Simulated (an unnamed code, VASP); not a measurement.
One calculation of ZrO2, two programs

File POSCAR:

```
ZrO2
1.0
    3.6554744603      0.0000000000      0.0000000000
    0.0000000000      3.6014526702      0.0000000000
    0.0000000000      0.0000000000      5.2281148382
Zr O
2 4
Direct
    0.0000000000      0.0000000000      0.0000000000
    0.5000000000      0.5000000000      0.5000000000
    0.0000000000      0.5000000000      0.1967750457
    0.0000000000      0.5000000000      0.6967750457
    0.5000000000      0.0000000000      0.3032249543
    0.5000000000      0.0000000000      0.8032249543
```

File INCAR.step1:

```
SYSTEM = ZrO2
PREC = Accurate
ENCUT = 660
ISMEAR = 0
SIGMA = 0.05
LREAL = .FALSE.
LASPH = .TRUE.
NELM = 120
NBANDS = 33
GGA = PE
ALGO = Normal
EDIFF = 1E-5
LWAVE = .TRUE.
LCHARG = .FALSE.
GGA_COMPAT = .FALSE.
```

Contents of INCAR.step2:

```
SYSTEM = ZrO2
PREC = Accurate
ENCUT = 660
EDIFF = 1E-6
ISMEAR = 0
SIGMA = 0.05
LREAL = .FALSE.
LASPH = .TRUE.
NELM = 120
ALGO = Normal
ISIF = 2
LWAVE = .FALSE.
LCHARG = .FALSE.
METAGGA = R2SCAN
LMIXTAU = .TRUE.
NBANDS = 33
ISTART = 1
GGA_COMPAT = .FALSE.
```

KPOINTS

```
Automatic mesh
0
G
  6 6 6
  0 0 0
```

Input for the unnamed code:

```yaml
crystal:
  lattice:
    - [3.6554744603, 0.0, 0.0]
    - [0.0, 3.6014526702, 0.0]
    - [0.0, 0.0, 5.2281148382]
  atoms:
    - { symbol: Zr, position: [0.0, 0.0, 0.0] }
    - { symbol: Zr, position: [0.5, 0.5, 0.5] }
    - { symbol: O, position: [0.0, 0.5, 0.1967750457] }
    - { symbol: O, position: [0.0, 0.5, 0.6967750457] }
    - { symbol: O, position: [0.5, 0.0, 0.3032249543] }
    - { symbol: O, position: [0.5, 0.0, 0.8032249543] }
basis:
  ecutwfc: 500
kpoints:
  mp_grid: { grid: [6, 6, 6] }
hamiltonian:
  xc: r2scan
scf:
  occupations: { method: gaussian, width: 0.05 }
output:
  forces: true
  stress: true
  eigenvalues: true
  write_density: true
  write_potential: true
  elf: true
  volumetric_format: npy
```

Change from the starting cell: strain +0.0150 x Voigt [1, 0, 0, 0, 0, 0], atoms carried along.

Alike in both runs: task single point; functional r2SCAN; k mesh 6 × 6 × 6; occupations gaussian, width 0.05 eV; no spin polarisation.

|  | VASP | unnamed code |
| --- | --- | --- |
| version | VASP 6.6.1 | unnamed code |
| potentials or method | VASP PAW PBE potentials, release 64 (Zr_sv, O) | scalar-relativistic, plane waves, PAW |
| plane-wave cutoff (eV) | 660 | 500 |
| valence electrons in the cell | 48 | 48 |

|  | VASP | unnamed code | unnamed code less VASP |
| --- | --- | --- | --- |
| gap on the k mesh at the Fermi level (eV) | 4.48 | 4.49 | +0.012 |
| least direct gap on the mesh (eV) | 4.60 | 4.61 | +0.011 |
| pressure (GPa) | -3.6 | -3.7 | -0.07 |
| traceless stress, the component that is largest in VASP (GPa) | -2.70 | -2.70 | +0.006 |
| rms of the force components (eV/Å) | 0.104 | 0.104 | +0.0002 |

VASP's potentials were made for PBE, not for r2SCAN. Atom by atom the forces differ by 0.010 eV/Å (rms over components).

Time and hardware:

- unnamed code: 52 s of wall time on 1 thread of an Intel Xeon at 2.5 GHz (Skylake/Cascade Lake), started by `dft run input.yaml --threads 1 --pin off --max-ram 2560MiB --backend cpu --events-out ev --progress --plain --runs-dir out`.

Each run was timed once on a shared host, so it is rough. A run may also have computed things that aren't shown. The unnamed code was a development build. These times show the scale of the cost.
